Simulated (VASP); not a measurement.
# SiC (P6_3mc) in VASP: vibrations by perturbation theory with PBE

Aim: the vibrations by perturbation theory of SiC with PBE.

All numbers are computed with VASP 6.6.1; they aren't measurements. Logs are shortened: lines on timing, memory, paths and dates and some standing lists are left out, and cuts for length are marked.

## (1) The cell of the first run

The structure is hexagonal, space group P6_3mc (No. 186). The conventional cell has a = 3.076 Å, b = 3.076 Å, c = 5.048 Å, α = 90.00°, β = 90.00°, γ = 120.00°. Si (site symmetry 3m) has 4 C at 1.87 to 1.94 Å within 2.5 Å. C (site symmetry 3m) has 4 Si at 1.87 to 1.94 Å within 2.5 Å.

## (2) Vibrations by perturbation theory, PBE

Contents of INCAR:

```
SYSTEM = SiC
PREC = Accurate ; ENCUT = 520
EDIFF = 1E-8 ; ISMEAR = 0
SIGMA = 0.05 ; LREAL = .FALSE.
LASPH = .TRUE. ; NELM = 60
ALGO = Normal ; ISIF = 2
LWAVE = .FALSE. ; LCHARG = .FALSE.
GGA = PE ; IBRION = 8
NSW = 1
```

Contents of KPOINTS:

```
regular mesh
0
G
  12 12 6
  0 0 0
```

Contents of POSCAR:

```
SiC
1.0
    3.0759982064      0.0000000000      0.0000000000
   -1.5379991032      2.6638925888      0.0000000000
    0.0000000000      0.0000000000      5.0480000000
Si C
2 2
Direct
    0.3333333333      0.6666666667      0.0000000000
    0.6666666667      0.3333333333      0.5000000000
    0.3333333333      0.6666666667      0.3850000000
    0.6666666667      0.3333333333      0.8850000000
```

Potentials or basis: VASP PAW PBE potentials, release 64 (Si, C).

Launch:

```sh
cat potpaw_PBE.64/Si/POTCAR potpaw_PBE.64/C/POTCAR > POTCAR
mpirun -np 1 vasp_std > vasp.out
```

OUTCAR:

```text
SYSTEM = SiC
   PREC = Accurate
   ENCUT = 520
   EDIFF = 1E-8
   ISMEAR = 0
   LREAL = .FALSE.
   LASPH = .TRUE.
   NELM = 60
   ISIF = 2
   GGA = PE
   IBRION = 8
   NSW = 1

 ion  position               nearest neighbor table
   1  0.333  0.667  0.000-   4 1.87   4 1.87   4 1.87   3 1.94   2 3.09   2 3.09   2 3.09   2 3.09
                             2 3.09   2 3.09
   2  0.667  0.333  0.500-   3 1.87   3 1.87   3 1.87   4 1.94   1 3.09   1 3.09   1 3.09   1 3.09
                             1 3.09   1 3.09
   3  0.333  0.667  0.385-   2 1.87   2 1.87   2 1.87   1 1.94
   4  0.667  0.333  0.885-   1 1.87   1 1.87   1 1.87   2 1.94

  LATTYP: Found a hexagonal cell.
 ALAT       =     3.0759982064
 C/A-ratio  =     1.6410932846

  Lattice vectors:

 A1 = (   3.0759982064,   0.0000000000,   0.0000000000)
 A2 = (  -1.5379991032,   2.6638925888,   0.0000000000)
 A3 = (   0.0000000000,   0.0000000000,   5.0480000000)

Analysis of symmetry for initial positions (statically):
=====================================================================
 Subroutine PRICEL returns:
 Original cell was already a primitive cell.

 Routine SETGRP: Setting up the symmetry group for a
 hexagonal supercell.

 Subroutine GETGRP returns: Found 12 space group operations
 (whereof  6 operations were pure point group operations)
 out of a pool of 24 trial point group operations.

The static configuration has the point symmetry C_3v.
 The point group associated with its full space group is C_6v.

Analysis of symmetry for dynamics (positions and initial velocities):
=====================================================================
 Subroutine PRICEL returns:
 Original cell was already a primitive cell.

 Routine SETGRP: Setting up the symmetry group for a
 hexagonal supercell.

 Subroutine GETGRP returns: Found 12 space group operations
 (whereof  6 operations were pure point group operations)
 out of a pool of 24 trial point group operations.

The dynamic configuration has the point symmetry C_3v.
 The point group associated with its full space group is C_6v.

 Subroutine INISYM returns: Found 12 space group operations
 (whereof  6 operations are pure point group operations),
 and found     1 'primitive' translations

----------------------------------------------------------------------------------------

                                     Primitive cell

  volume of cell :      41.3640

  direct lattice vectors                    reciprocal lattice vectors
     3.075998206  0.000000000  0.000000000     0.325097719  0.187695255  0.000000000
    -1.537999103  2.663892589  0.000000000     0.000000000  0.375390511  0.000000000
     0.000000000  0.000000000  5.048000000     0.000000000  0.000000000  0.198098257

  length of vectors
     3.075998206  3.075998206  5.048000000     0.375390511  0.375390511  0.198098257

  position of ions in fractional coordinates (direct lattice)
     0.333333333  0.666666667  0.000000000
     0.666666667  0.333333333  0.500000000
     0.333333333  0.666666667  0.385000000
     0.666666667  0.333333333  0.885000000

[... 144 lines left out ...]
      7       8.1340      2.00000
      8       8.4096      2.00000
      9      13.0346      0.00000
     10      14.4355      0.00000
     11      14.9152      0.00000
     12      14.9152      0.00000
[... 331 lines left out ...]
 k-point    24 :       0.3333   -0.0000    0.1667
  band No.  band energies     occupation
      1      -5.3360      2.00000
      2      -2.8066      2.00000
      3       0.9733      2.00000
      4       2.6586      2.00000
      5       3.4075      2.00000
      6       5.3353      2.00000
      7       6.8451      2.00000
      8       7.0252      2.00000
      9      11.6493      0.00000
     10      12.7733      0.00000
     11      15.0007      0.00000
     12      16.3122      0.00000

 [... further k-points ...]

------------------------ aborting loop because EDIFF is reached ----------------------------------------

  FORCE on cell =-STRESS in cart. coord.  units (eV):
  Direction    XX          YY          ZZ          XY          YZ          ZX
  --------------------------------------------------------------------------------------
  -------------------------------------------------------------------------------------
  Total        1.3556978      1.3556978      0.1063798      0.0000000      0.0000000      0.0000000
  in kB       52.5111262     52.5111262      4.1204765      0.0000000      0.0000000      0.0000000
  external PRESSURE =      36.3809096 kB  Pullay stress =       0.0000000 kB

 VOLUME and BASIS-vectors are now :
 -----------------------------------------------------------------------------
  energy-cutoff  :      520.00
  volume of cell :       41.36
      direct lattice vectors                 reciprocal lattice vectors
     3.075998206  0.000000000  0.000000000     0.325097719  0.187695255  0.000000000
    -1.537999103  2.663892589  0.000000000     0.000000000  0.375390511  0.000000000
     0.000000000  0.000000000  5.048000000     0.000000000  0.000000000  0.198098257

 POSITION                                       TOTAL-FORCE (eV/Angst)
 -----------------------------------------------------------------------------------
     -0.00000      1.77593      0.00000         0.000000      0.000000      0.752658
      1.53800      0.88796      2.52400        -0.000000     -0.000000      0.752658
     -0.00000      1.77593      1.94348         0.000000      0.000000     -0.752658
      1.53800      0.88796      4.46748        -0.000000     -0.000000     -0.752658
 -----------------------------------------------------------------------------------
    total drift:                                0.000000      0.000000     -0.000123

  FREE ENERGIE OF THE ION-ELECTRON SYSTEM (eV)
  ---------------------------------------------------
  free  energy   TOTEN  =       -30.0672851849 eV

  energy  without entropy=      -30.0672851849  energy(sigma->0) =      -30.06728518

[... ionic steps 2 to 9 ...]

--------------------------------------- Ionic step       10  -------------------------------------------

------------------------ aborting loop because EDIFF is reached ----------------------------------------

[... ionic steps 11 to 11 ...]

--------------------------------------- Ionic step       12  -------------------------------------------

 Free energy of the ion-electron system (eV)
  ---------------------------------------------------
  ---------------------------------------------------
  free energy    TOTEN  =        -0.13530347 eV

  energy without entropy =       -0.13530347

------------------------ aborting loop because EDIFF is reached ----------------------------------------

 INTERNAL STRAIN TENSOR  FOR ION    3  DIRECTION 3   (eV/Angst):
 -----------------------------------------------------------------------------
     5.30925  0.00000  0.00000
     0.00000  5.30925  0.00000
    -0.00000  0.00000 -6.68317

 INTERNAL STRAIN TENSOR FOR ION    4 for displacements in x,y,z  (eV/Angst):
          X           Y           Z          XY          YZ          ZX
  --------------------------------------------------------------------------------
  x     0.00000    -0.00000     0.00000    11.07772     0.00000     5.57270
  y    11.07772   -11.07772     0.00000     0.00000     5.73842     0.00000
  z     5.30925     5.30925    -6.68317     0.00000     0.00000     0.00000

 SECOND DERIVATIVES (NOT SYMMETRIZED)
 ------------------------------------
               1X          1Y          1Z          2X          2Y          2Z          3X          3Y          3Z          4X          4Y          4Z
  1X   -21.788330   -0.000000   -0.000000    0.575258    0.000000   -0.000000    2.204702   -0.000000    0.000000   19.008370    0.000000   -0.000000
  1Y     0.000000  -21.788330    0.000000    0.000000    0.575258    0.000000    0.000000    2.204702    0.000000    0.000000   19.008370    0.000000
  1Z     0.000000    0.000000  -23.422736    0.000000    0.000000    8.934082    0.000000    0.000000    6.115278    0.000000    0.000000    8.373376
  2X     0.575258    0.000000    0.000000  -21.788330   -0.000000    0.000000   19.008370    0.000000    0.000000    2.204702   -0.000000   -0.000000
  2Y     0.000000    0.575258    0.000000    0.000000  -21.788330    0.000000    0.000000   19.008370    0.000000    0.000000    2.204702    0.000000
  2Z     0.000000    0.000000    8.934082    0.000000    0.000000  -23.422736    0.000000    0.000000    8.373376    0.000000   -0.000000    6.115278
  3X     2.202993    0.000000   -0.000000   19.008126    0.000000    0.000000  -21.314822    0.000000   -0.000000    0.103703    0.000000    0.000000
  3Y     0.000000    2.202993    0.000000    0.000000   19.008126    0.000000   -0.000000  -21.314822    0.000000    0.000000    0.103703    0.000000
  3Z     0.000000    0.000000    6.067251    0.000000    0.000000    8.416206   -0.000000   -0.000000  -20.850766    0.000000   -0.000000    6.367309
  4X    19.008126    0.000000    0.000000    2.202993   -0.000000    0.000000    0.103703    0.000000   -0.000000  -21.314822   -0.000000    0.000000
  4Y     0.000000   19.008126   -0.000000   -0.000000    2.202993    0.000000   -0.000000    0.103703    0.000000   -0.000000  -21.314822    0.000000
  4Z     0.000000    0.000000    8.416206    0.000000    0.000000    6.067251    0.000000    0.000000    6.367309    0.000000    0.000000  -20.850766

 Eigenvectors and eigenvalues of the dynamical matrix
 ----------------------------------------------------

   1 f  =   24.823455 THz   155.970369 2PiTHz  828.021340 cm-1   102.661516 meV
             X         Y         Z           dx          dy          dz
     -0.000000  1.775928  0.000000     0.000001   -0.387024   -0.000000
      1.537999  0.887964  2.524000     0.000001   -0.387024   -0.000000
     -0.000000  1.775928  1.943480    -0.000001    0.591787   -0.000000
      1.537999  0.887964  4.467480    -0.000001    0.591787    0.000000
[... 71 lines left out ...]
  12 f/i=    0.001686 THz     0.010591 2PiTHz    0.056227 cm-1     0.006971 meV
             X         Y         Z           dx          dy          dz
     -0.000000  1.775928  0.000000     0.000000    0.000000    0.591764
      1.537999  0.887964  2.524000     0.000000    0.000000    0.591764
     -0.000000  1.775928  1.943480     0.000000    0.000000    0.387060
      1.537999  0.887964  4.467480     0.000000    0.000000    0.387060

--------------------------------------------------------------------------------------------------------

 ELASTIC MODULI CONTR FROM IONIC RELAXATION (kBar)
 Direction    XX          YY          ZZ          XY          YZ          ZX
 --------------------------------------------------------------------------------
 XX        -594.7304    292.9658    189.9607      0.0000      0.0000     -0.0000
 YY         292.9658   -594.7304    189.9607     -0.0000     -0.0000      0.0000
 ZZ         189.9607    189.9607   -239.1604     -0.0000     -0.0000      0.0000
 XY           0.0000     -0.0000     -0.0000   -443.8481     -0.0000      0.0000
 YZ           0.0000     -0.0000     -0.0000     -0.0000   -104.3876      0.0000
 ZX          -0.0000      0.0000      0.0000      0.0000      0.0000   -112.8064
 --------------------------------------------------------------------------------
```

Wall time 15 min (1 thread of Intel Xeon Platinum 8375C at 2.90GHz (Ice Lake), shared host); peak memory 0.52 GiB.

Results:

- Highest phonon frequency at Γ, LO-TO splitting left out: 828 cm⁻¹

Phonon frequencies in cm⁻¹ (negative: imaginary):
```csv
q point,frequencies
"(0.000, 0.000, 0.000)",0 0 0 261 261 556 684 787 796 796 828 828
```

Caveat: the cell stands under pressure or tension, which shifts response properties.
